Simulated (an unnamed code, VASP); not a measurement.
# B6As in VASP and in the unnamed code

```
B As
1.0
     5.45586    0.00000    0.00000
    -2.72793    4.72492    0.00000
     0.00000    0.00000    3.68822
B As
6 1
Direct
  0.35163 0.00000 0.00000
  0.00000 0.35163 0.00000
  0.64837 0.64837 0.00000
  0.64837 0.00000 0.00000
  0.00000 0.64837 0.00000
  0.35163 0.35163 0.00000
  0.00000 0.00000 0.00000
```

Alike in both runs: functional PBE; k mesh 6 × 6 × 6; occupations gaussian, width 0.1 eV; no spin polarisation.

The unnamed code relaxed the structure, and its values are those at the end. VASP's run is a single point on that final structure, the one shown.

|  | VASP | unnamed code |
| --- | --- | --- |
| version | VASP 6.6.1 | unnamed code |
| potentials or method | VASP PAW PBE potentials, release 64 (B, As), cutoff 520 eV | scalar-relativistic, plane waves, PAW |
| valence electrons in the cell | 23 | 33 |

```tsv
	VASP	unnamed code	unnamed code less VASP
gap on the k mesh at the Fermi level (eV)	none	none	-
pressure (GPa)	0.7	0.2	-0.58
rms of the force components (eV/Å)	0.058	0.003	-0.0553
```

A gap of «none» marks a metal or a gap that the smearing closes. VASP's potentials hold 23 valence electrons a cell and the unnamed code's 33, so a difference there can come from the potentials and not from the codes.

Run times:

|  | VASP | unnamed code |
| --- | --- | --- |
| wall time | not given | 35 s |
| run on | 1 core | 1 thread |
| processor | Intel Xeon 6975P-C (Granite Rapids) | Arm Neoverse V1 |
| launch command | `mpirun -np 1 vasp_std > vasp.out` | `dft run input.yaml --threads 1 --pin off --max-ram 2048MiB --backend cpu --events-out ev --progress --plain --runs-dir out` |

Each run was timed once on a host shared with other jobs, which can slow it. The unnamed code's time covers its whole relaxation, of 9 steps. The unnamed code was a development build.
